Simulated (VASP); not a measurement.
# TbO (Cmcm) in VASP: notebook, part 2 of 2

VASP 6.6.1. The steps go on from the part before.

### 3 Relaxation of cell and atoms, PBE

This run uses another cell than the first one, of 21.28 Å³/atom.

Input file INCAR:

```
SYSTEM = TbO
ALGO = Normal
EDIFF = 1E-7
EDIFFG = -0.04
ENCUT = 600
GGA = PE
GGA_COMPAT = .False.
IBRION = 2
ISIF = 3
ISMEAR = 0
LASPH = .True.
LCHARG = .False.
LMAXMIX = 6
LREAL = .False.
LWAVE = .False.
NELM = 200
NELMIN = 4
NSW = 90
PREC = Accurate
SIGMA = 0.1
```

Input file KPOINTS:

```
k-points
0
Gamma
  4 4 4
  0 0 0
```

Input file POSCAR:

```
TbO
1.0
    2.1998145600     -5.1441620400      0.0000000000
    2.1998145600      5.1441620400      0.0000000000
    0.0000000000      0.0000000000      3.7613652000
Tb O
2 2
Direct
    0.1382600100      0.8617399900      0.7500000000
    0.8617399900      0.1382600100      0.2500000000
    0.4306510100      0.5693489900      0.7500000000
    0.5693489900      0.4306510100      0.2500000000
```

Potentials or basis: VASP PAW PBE potentials, release 64 (Tb_3, O), 4f in core.

The run is started by

```bash
$ cat potpaw_PBE.64/Tb_3/POTCAR potpaw_PBE.64/O/POTCAR > POTCAR
$ mpirun -np 1 vasp_std > vasp.out
```

OUTCAR:

```text
SYSTEM = TbO
   EDIFF = 1E-7
   EDIFFG = -0.04
   ENCUT = 600
   GGA = PE
   IBRION = 2
   ISIF = 3
   ISMEAR = 0
   LASPH = .True.
   LREAL = .False.
   NELM = 200
   NELMIN = 4
   NSW = 90
   PREC = Accurate

 ion  position               nearest neighbor table
   1  0.138  0.862  0.750-   2 3.41   2 3.41   2 3.70   2 3.70   2 3.70   2 3.70
   2  0.862  0.138  0.250-   1 3.41   1 3.41   1 3.70   1 3.70   1 3.70   1 3.70
   3  0.431  0.569  0.750-
   4  0.569  0.431  0.250-

  LATTYP: Found a base centered orthorhombic cell.
 ALAT       =     4.3996291200
 B/A-ratio  =     2.3384525830
 C/A-ratio  =     0.8549277899

  Lattice vectors:

 A1 = (   2.1998145600,  -5.1441620400,   0.0000000000)
 A2 = (   2.1998145600,   5.1441620400,   0.0000000000)
 A3 = (   0.0000000000,   0.0000000000,   3.7613652000)

Analysis of symmetry for initial positions (statically):
=====================================================================
 Subroutine PRICEL returns:
 Original cell was already a primitive cell.

 Routine SETGRP: Setting up the symmetry group for a
 base centered orthorhombic supercell.

 Subroutine GETGRP returns: Found  8 space group operations
 (whereof  4 operations were pure point group operations)
 out of a pool of  8 trial point group operations.

The static configuration has the point symmetry C_2h.
 The point group associated with its full space group is D_2h.
[... 161 lines left out ...]
  ---------------------------------------------------
  free energy    TOTEN  =       -22.55650502 eV

  energy without entropy =      -22.52286959  energy(sigma->0) =      -22.53968731

 E-fermi :   2.9567     XC(G=0):  -9.8433

 val. band max:        2.9268311980   @ k =   0.2500   0.0000   0.0000
 cond. band min:       2.9977617192   @ k =   0.5000   0.5000   0.5000
 fundamental gap:      0.0709305212
 Fermi energy:         2.9566990367

 k-point     1 :       0.0000    0.0000    0.0000
  band No.  band energies     occupation
      1     -20.8379      2.00000
      2     -20.5183      2.00000
      3     -20.4922      2.00000
      4     -20.4067      2.00000
      5     -20.3198      2.00000
      6     -20.3049      2.00000
[... 558 lines left out ...]
  FREE ENERGIE OF THE ION-ELECTRON SYSTEM (eV)
  ---------------------------------------------------
  free  energy   TOTEN  =       -28.1572241849 eV

  energy  without entropy=      -28.1500900966  energy(sigma->0) =      -28.15365714

[... ionic steps 4 to 52 ...]

--------------------------------------- Ionic step       53  -------------------------------------------

 number of electron      30.0000008 magnetization

------------------------ aborting loop because EDIFF is reached ----------------------------------------
[... 71 lines left out ...]
--------------------------------------- Ionic step       55  -------------------------------------------

 number of electron      30.0000007 magnetization

 Free energy of the ion-electron system (eV)
  ---------------------------------------------------
  ext. energy  EPLUGINS =         0.00000000
  ---------------------------------------------------
  free energy    TOTEN  =       -30.05465345 eV

  energy without entropy =      -30.04361429  energy(sigma->0) =      -30.04913387

 E-fermi :   4.9674     XC(G=0): -10.5401

 val. band max:        4.9100083845   @ k =   0.2500   0.0000   0.5000
 cond. band min:       5.0523328715   @ k =   0.5000   0.2500   0.0000
 fundamental gap:      0.1423244870
 Fermi energy:         4.9673906993

 k-point     1 :       0.0000    0.0000    0.0000
  band No.  band energies     occupation
      1     -19.1362      2.00000
      2     -18.2864      2.00000
      3     -18.2754      2.00000
      4     -18.2481      2.00000
      5     -18.1975      2.00000
      6     -18.1517      2.00000
[... 482 lines left out ...]
  FREE ENERGIE OF THE ION-ELECTRON SYSTEM (eV)
  ---------------------------------------------------
  free  energy   TOTEN  =       -30.0546534532 eV

  energy  without entropy=      -30.0436142907  energy(sigma->0) =      -30.04913387

 reached required accuracy - stopping structural energy minimisation
```

CONTCAR:

```text
TbO
   1.00000000000000
     1.6375236753903699   -6.5288772176862189    0.0000000000000000
     1.6375236753903699    6.5288772176862189   -0.0000000000000000
     0.0000000000000000    0.0000000000000000    3.2569276404938852
  Tb              O
     2     2
Direct
     0.1385888559007648    0.8614111440992352    0.7500000000000000
     0.8614111440992352    0.1385888559007648    0.2500000000000000
     0.3200360104625970    0.6799639895374029    0.7500000000000000
     0.6799639895374029    0.3200360104625970    0.2500000000000000

  0.00000000E+00  0.00000000E+00  0.00000000E+00
  0.00000000E+00  0.00000000E+00  0.00000000E+00
  0.00000000E+00  0.00000000E+00  0.00000000E+00
  0.00000000E+00  0.00000000E+00  0.00000000E+00
```

Run time: 27 min. Hardware: 1 thread of AMD EPYC 9R45 (Zen 5), shared host; peak memory 0.29 GiB.

What came out:

```yaml
Free_energy: -30.0547 eV
Relaxed_volume: 17.41 Å³/atom
Relaxed_cell: a = 6.731 Å, b = 6.731 Å, c = 3.257 Å, α = 90.00°, β = 90.00°, γ = 151.84°
Space_group_after_relaxing_to_0.1_Å: Cmcm (No. 63)
Energy_gained_by_relaxing: 1874.5 meV/atom
Ionic_steps: 55
Pressure_after_relaxing: -0.1 GPa
Largest_force_after_relaxing: 0.011 eV/Å
Band_gap_on_the_k_mesh: zero (bands 15 and 16 overlap by 2.49 eV)
```

Forces in eV/Å, atoms in the order of the input:
```
Tb   0.000 -0.008  0.000
Tb   0.000  0.008  0.000
O    0.000  0.011  0.000
O    0.000 -0.011  0.000
```

Step by step:
```csv
step,energy change (eV),largest force (eV/Å),pressure (GPa),volume (Å³)
1,0.0000,3.1769,-16.85,85.13
3,-5.6007,2.4950,4.60,54.69
5,-6.1338,0.8879,0.72,55.89
7,-6.1873,0.9077,-1.14,56.80
9,-6.4082,0.4513,4.99,55.89
11,-6.4138,0.3147,6.57,55.70
13,-6.5211,0.1219,-0.22,60.14
15,-6.5506,0.1962,0.06,61.07
17,-6.5594,0.4079,4.86,63.35
19,-6.5975,0.3848,1.98,63.33
21,-6.6502,0.7178,-1.31,68.53
23,-6.6778,0.7410,-2.82,70.91
25,-6.6996,0.7003,-2.93,72.30
27,-6.7112,0.7399,-3.18,75.53
29,-6.7538,0.7786,-2.07,73.52
31,-6.9608,0.9377,6.73,68.56
33,-6.9608,0.8809,10.32,66.86
35,-7.0151,0.7927,10.51,66.53
37,-7.1645,0.9032,10.98,65.05
39,-7.1701,0.7683,11.36,64.74
41,-7.3781,0.2462,2.69,68.31
43,-7.3995,0.3055,-0.97,70.19
45,-7.4171,0.2308,-0.65,70.07
47,-7.4775,0.3285,-0.41,70.43
49,-7.4783,0.2989,-0.47,70.39
51,-7.4958,0.1250,0.42,69.58
53,-7.4971,0.0819,0.63,69.36
55,-7.4981,0.0106,-0.11,69.64
```

Final structure:
```cif
data_structure
_symmetry_space_group_name_H-M 'P 1'
_symmetry_Int_Tables_number 1
_cell_length_a 6.7311
_cell_length_b 6.7311
_cell_length_c 3.2569
_cell_angle_alpha 90.000
_cell_angle_beta 90.000
_cell_angle_gamma 151.840
_cell_volume 69.64
loop_
_atom_site_label
_atom_site_type_symbol
_atom_site_fract_x
_atom_site_fract_y
_atom_site_fract_z
_atom_site_occupancy
Tb1 Tb 0.13859 0.86141 0.75000 1
Tb2 Tb 0.86141 0.13859 0.25000 1
O1 O 0.32004 0.67996 0.75000 1
O2 O 0.67996 0.32004 0.25000 1
```

Caveat: the k points lie up to 0.49 Å⁻¹ apart in the final cell, too coarse for converged energies and pressures of a metal; the volume moved by over 15 % at a fixed basis, so the end points are rough; spin-orbit coupling is left out, which moves the levels of the heavy elements; the 4f electrons are frozen in the core, so they carry no moment and show no levels; the run has no spin polarisation. Spin polarisation is off, so any magnetic state and its effect on volume and gap are missing.

### 4 Relaxation of cell and atoms, PBE

This run uses another cell than the first one, of 17.46 Å³/atom.

Input file INCAR:

```
  ALGO = Normal
  EDIFF = 1E-7
  EDIFFG = -0.04
  ENCUT = 600
  GGA = PE
  GGA_COMPAT = False
  IBRION = 2
  ISIF = 3
  ISMEAR = 0
  LASPH = True
  LCHARG = False
  LMAXMIX = 6
  LREAL = False
  LWAVE = False
  NELM = 200
  NELMIN = 4
  NSW = 90
  PREC = Accurate
  SIGMA = 0.1
```

Input file KPOINTS:

```
k-points
0
Gamma
  6 6 6
```

Input file POSCAR:

```
TbO
1.0
    1.6335776933     -6.5708976510      0.0000000000
    1.6335776933      6.5708976510      0.0000000000
    0.0000000000      0.0000000000      3.2536210186
Tb O
2 2
Direct
    0.1394703415      0.8605296585      0.2500000000
    0.8605296585      0.1394703415      0.7500000000
    0.3190886683      0.6809113317      0.2500000000
    0.6809113317      0.3190886683      0.7500000000
```

The run is started by

```bash
$ cat potpaw_PBE.64/Tb_3/POTCAR potpaw_PBE.64/O/POTCAR > POTCAR
$ mpirun -np 1 vasp_std > vasp.out
```

Wall time 8 min (1 thread of AMD EPYC 9R45 (Zen 5), shared host); peak memory 0.3 GiB.

Results (log left out):

* Free energy: -30.0972 eV
* Relaxed volume: 17.69 Å³/atom
* Relaxed cell: a = 6.822 Å, b = 6.822 Å, c = 3.262 Å, α = 90.00°, β = 90.00°, γ = 152.22°
* Space group after relaxing (to 0.1 Å): Cmcm (No. 63)
* Energy gained by relaxing: 1.7 meV/atom
* Ionic steps: 7
* Pressure after relaxing: 0.1 GPa
* Largest force after relaxing: 0.022 eV/Å
* Band gap on the k mesh: zero (bands 15 and 16 overlap by 2.49 eV)

Forces on the atoms (eV/Å):
```
Tb   0.000  0.008  0.000
Tb   0.000 -0.008  0.000
O    0.000  0.022  0.000
O    0.000 -0.022  0.000
```

Stress tensor (GPa, compression positive):
```
0.01 0.00 0.00
0.00 0.10 0.00
0.00 0.00 0.15
```

Step by step:
```
step  energy change (eV)  largest force (eV/Å)  pressure (GPa)  volume (Å³)
   1              0.0000                0.2050            0.41        69.85
   2             -0.0045                0.1231            0.10        70.31
   3             -0.0057                0.0783           -0.27        70.89
   4             -0.0059                0.0573           -0.17        70.73
   5             -0.0064                0.0478            0.28        70.58
   6             -0.0064                0.0486            0.26        70.60
   7             -0.0067                0.0216            0.09        70.74
```

Final structure:
```
Tb O
1.0
     1.63753   -6.62234    0.00000
     1.63753    6.62234    0.00000
     0.00000    0.00000    3.26164
Tb O
2 2
Direct
  0.14142 0.85858 0.25000
  0.85858 0.14142 0.75000
  0.31913 0.68087 0.25000
  0.68087 0.31913 0.75000
```

Levels at points of the mesh, in eV from the Fermi level:
| k point | band 11 | band 12 | band 13 | band 14 | band 15 | band 16 | band 17 | band 18 | band 19 |
| --- | --- | --- | --- | --- | --- | --- | --- | --- | --- |
| (0.00, 0.00, 0.00) | -5.01 | -4.82 | -4.13 | -4.13 | -2.38 | -1.61 | -0.79 | 2.84 | 3.08 |
| (0.50, 0.00, 0.00) | -5.90 | -5.90 | -5.31 | -5.17 | -0.06 | 0.33 | 2.23 | 2.51 | 3.04 |
| (0.50, 0.50, 0.00) | -5.03 | -5.01 | -4.14 | -4.13 | -1.62 | -1.01 | -0.80 | 1.97 | 3.06 |
| (0.00, 0.00, 0.50) | -5.94 | -5.94 | -5.18 | -5.18 | -0.37 | -0.37 | 2.78 | 2.78 | 3.58 |
| (0.50, 0.00, 0.50) | -5.31 | -5.31 | -4.32 | -4.32 | 0.88 | 0.88 | 1.37 | 1.37 | 4.08 |
| (0.50, 0.50, 0.50) | -5.93 | -5.93 | -5.29 | -5.29 | 0.48 | 0.48 | 2.43 | 2.43 | 4.01 |

Caveat: spin-orbit coupling is left out, which moves the levels of the heavy elements; the 4f electrons are frozen in the core, so they carry no moment and show no levels; the run has no spin polarisation.

### 5 Summary

| task | cell | k mesh | gap on the mesh (eV) | pressure (GPa) | relaxed volume (Å³/atom) | largest force (eV/Å) |
| --- | --- | --- | --- | --- | --- | --- |
| single point | a = 6.838, b = 6.838, c = 3.259 Å, angles 90.0, 90.0, 152.3°, 4 atoms, atomic positions A | 6 × 6 × 6 | none | 0.4 | - | 0.06 |
| relaxation of cell and atoms | relaxed from a = 5.595, b = 5.595, c = 3.761 Å, angles 90.0, 90.0, 133.7°, 4 atoms, atomic positions B | 4 × 4 × 4 | none | -0.1 | 17.41 | 0.01 |
| relaxation of cell and atoms | relaxed from a = 6.771, b = 6.771, c = 3.254 Å, angles 90.0, 90.0, 152.1°, 4 atoms, atomic positions C | 6 × 6 × 6 | none | 0.1 | 17.69 | 0.02 |

Alike in all rows: level PBE; potentials or basis VASP PAW PBE potentials, release 64 (Tb_3, O), 4f in core; no spin polarisation; cutoff (eV) 600; smearing gaussian 0.1 eV.

Caveats: some runs use coarse meshes; spin-orbit coupling is left out, which moves the levels of the heavy elements; the 4f electrons are frozen in the core, so they carry no moment and show no levels; the run has no spin polarisation; the volume moved by over 15 % at a fixed basis, so the end points are rough (at least some runs).

Absolute energies hang on the potentials; compare differences alone.

The gap in the log of VASP goes by the Fermi energy; the results here count the filled bands.